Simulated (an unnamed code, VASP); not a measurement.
## AlIn3N4: VASP beside the unnamed code

```xyz
8
Lattice="-3.4185 0.0000 0.0000 0.0000 5.9376 0.0165 1.7092 -2.9841 -5.5687" Properties=species:S:1:pos:R:3 pbc="T T T"
In   -1.7092    0.9940   -2.8378
In    0.0000    3.9431   -2.6856
In    0.0000    1.9497    0.0055
Al   -1.7092    4.9711    0.0296
N    -1.7092    0.8279   -0.6736
N     0.0000    4.1014   -0.5044
N    -1.7092   -1.0182   -3.4491
N     0.0000    2.0060   -3.6251
```

Alike in both runs: functional PBEsol; k mesh 6 × 6 × 6; occupations gaussian, width 0.1 eV; no spin polarisation.

The unnamed code relaxed the structure, and its values are those at the end. VASP's run is a single point on that final structure, the one shown.

|  | VASP | unnamed code |
| --- | --- | --- |
| version | VASP 6.6.1 | unnamed code |
| potentials or method | VASP PAW PBE potentials, release 64 (In_d, Al, N) | scalar-relativistic, plane waves, PAW |
| plane-wave cutoff (eV) | 600 | 420 |
| valence electrons in the cell | 62 | 62 |

VASP gave:

```
gap on the k mesh at the Fermi level (eV) : 0.37
least direct gap on the mesh (eV)         : 0.37
pressure (GPa)                            : 0.1
rms of the force components (eV/Å)        : 0.008
```

Q: Which values does the unnamed code return?

A: gap on the k mesh at the Fermi level (eV): 0.37; least direct gap on the mesh (eV): 0.37; pressure (GPa): 0.0; rms of the force components (eV/Å): 0.003.

VASP's potentials were made for PBE, not for PBEsol. With one functional, cell and mesh, what is left measures potentials, basis and numerics.

Run times:

|  | VASP | unnamed code |
| --- | --- | --- |
| wall time | not given | 49 s |
| run on | 1 core | 4 threads |
| processor | virtual AMD Turin | Arm Neoverse V1 |
| launch command | `mpirun -np 1 vasp_std > vasp.out` | `dft run input.yaml --threads 4 --pin off --max-ram 6144MiB --backend cpu --events-out ev --progress --plain --runs-dir out` |

Each time is that of a single run on a host shared with other jobs, which can slow it. The unnamed code's time covers its whole relaxation, of 6 steps. The unnamed code was a development build.
